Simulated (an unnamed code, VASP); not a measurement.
# CdF2 in VASP and in the unnamed code

The input POSCAR:

```
CdF2
1.0
    3.5041968563      0.0000000000      0.0000000000
   -1.7520984281      3.0347234974      0.0000000000
    0.0000000000      0.0000000000     28.2548392816
Cd F
1 2
Direct
    0.0000000000      0.0000000000      0.3185295061
    0.3333333333      0.6666666667      0.3531644686
    0.6666666667      0.3333333333      0.2838945435
```

Contents of INCAR.step1:

```
ALGO = Normal
DIPOL = 0.5 0.5 0.319
EDIFF = 1E-4
ENCUT = 520
GGA = PE
IDIPOL = 3
ISMEAR = 0
LASPH = True
LCHARG = False
LDIPOL = True
LREAL = False
LWAVE = True
NBANDS = 20
NELM = 100
PREC = Accurate
SIGMA = 0.01
```

The input INCAR.step2:

```
ALGO = Normal
DIPOL = 0.5 0.5 0.319
EDIFF = 1E-7
ENCUT = 520
IDIPOL = 3
ISIF = 2
ISMEAR = 0
ISTART = 1
LASPH = True
LCHARG = False
LDIPOL = True
LMIXTAU = True
LREAL = False
LWAVE = False
METAGGA = R2SCAN
NBANDS = 20
NELM = 100
PREC = Accurate
SIGMA = 0.01
```

Contents of KPOINTS:

```
k-points
0
Gamma
  12 12 1
```

Input for the unnamed code:

```yaml
crystal:
  lattice:
    - [3.5041968563, 0.0, 0.0]
    - [-1.7520984281, 3.0347234974, 0.0]
    - [0.0, 0.0, 28.2548392816]
  atoms:
    - { symbol: Cd, position: [0.0, 0.0, 0.3185295061] }
    - { symbol: F, position: [0.3333333333, 0.6666666667, 0.3531644686] }
    - { symbol: F, position: [0.6666666667, 0.3333333333, 0.2838945435] }
  periodic: [true, true, false]
kpoints:
  mp_grid: { grid: [12, 12, 1] }
  band_path:
    path: [[0.0, 0.0, 0.0], [0.5, 0.0, 0.0], [0.3333333333, 0.3333333333, 0.0]]
    npoints: 1
hamiltonian:
  xc: r2scan
scf:
  occupations: { method: fixed }
  n_extra_bands: 4
output:
  forces: true
  stress: true
  eigenvalues: true
```

Alike in both runs: task single point; functional r2SCAN; k mesh 12 × 12 × 1; no spin polarisation.

|  | VASP | unnamed code |
| --- | --- | --- |
| version | VASP 6.6.1 | unnamed code |
| potentials or method | VASP PAW PBE potentials, release 64 (Cd, F) | plane waves, PAW |
| plane-wave cutoff (eV) | 520 | 500 |
| occupations | gaussian, width 0.01 eV | fixed |
| valence electrons in the cell | 26 | 34 |

```csv
,VASP,unnamed code,unnamed code less VASP
gap on the k mesh at the Fermi level (eV),4.59,4.64,+0.050
rms of the force components (eV/Å),0.044,0.000,-0.0436
```

VASP's potentials were made for PBE, not for r2SCAN. Atom by atom the forces differ by 0.044 eV/Å (rms over components). VASP's potentials hold 26 valence electrons a cell and the unnamed code's 34, so a difference there can come from the potentials and not from the codes.

Run times:

|  | VASP | unnamed code |
| --- | --- | --- |
| wall time | not given | 13 s |
| run on | 1 core | 2 threads |
| processor | Intel Xeon 6975P-C (Granite Rapids) | Arm Neoverse V1 |
| launch command | `mpirun -np 1 vasp_std > vasp.out` | `dft run input.yaml --threads 2 --pin off --max-ram 2764MiB --backend cpu --events-out ev --progress --plain --runs-dir out` |

Each time is that of a single run on a shared host, so it is rough. A time includes anything else that the run computed. The unnamed code was a development build.
